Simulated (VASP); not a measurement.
Wanted: the native input for a VASP 6.6.1 run.

```
Task                   : single point
Functional             : LDA
Potentials or basis    : VASP PAW LDA potentials, release 64 (Rh_pv)
Cutoff                 : 500 eV
k mesh                 : 20 × 20 × 20
Occupations            : fermi-dirac, width 0.15 eV
Spin                   : no spin polarisation
Dipole correction      : no
Further INCAR settings : ALGO = Normal; EDIFF = 1e-06; NBANDS = 14
```

The structure of Rh lies in POSCAR:

```
Rh
1.0
    0.0000000000      1.8787345537      1.8787345537
    1.8787345537      0.0000000000      1.8787345537
    1.8787345537      1.8787345537      0.0000000000
Rh
1
Direct
    0.0000000000      0.0000000000      0.0000000000
```

These files were run (other wordings do the same):

INCAR

```
SYSTEM = Rh
PREC = Accurate ; ENCUT = 500
EDIFF = 1E-6 ; ISMEAR = -1
SIGMA = 0.15 ; LREAL = .FALSE.
LASPH = .TRUE. ; NELM = 120
ALGO = Normal ; ISIF = 2
LWAVE = .FALSE. ; LCHARG = .FALSE.
GGA = CA ; NBANDS = 14
GGA_COMPAT = .FALSE.
```

KPOINTS

```
regular mesh
0
G
  20 20 20
  0 0 0
```

Potentials or basis: VASP PAW LDA potentials, release 64 (Rh_pv).

Command:

```sh
$ cat potpaw_LDA.64/Rh_pv/POTCAR > POTCAR
$ mpirun -np 1 vasp_std > vasp.out
```

It gave:

```json
{
  "Pressure": "1.0 GPa",
  "Band gap on the k mesh": "zero (an odd number of electrons rules out a gap without spin polarisation)"
}
```

Run time: 63 s on 1 thread of Intel(R) Xeon(R) Processor (Emerald Rapids), on a shared host, peak memory 0.15 GiB.
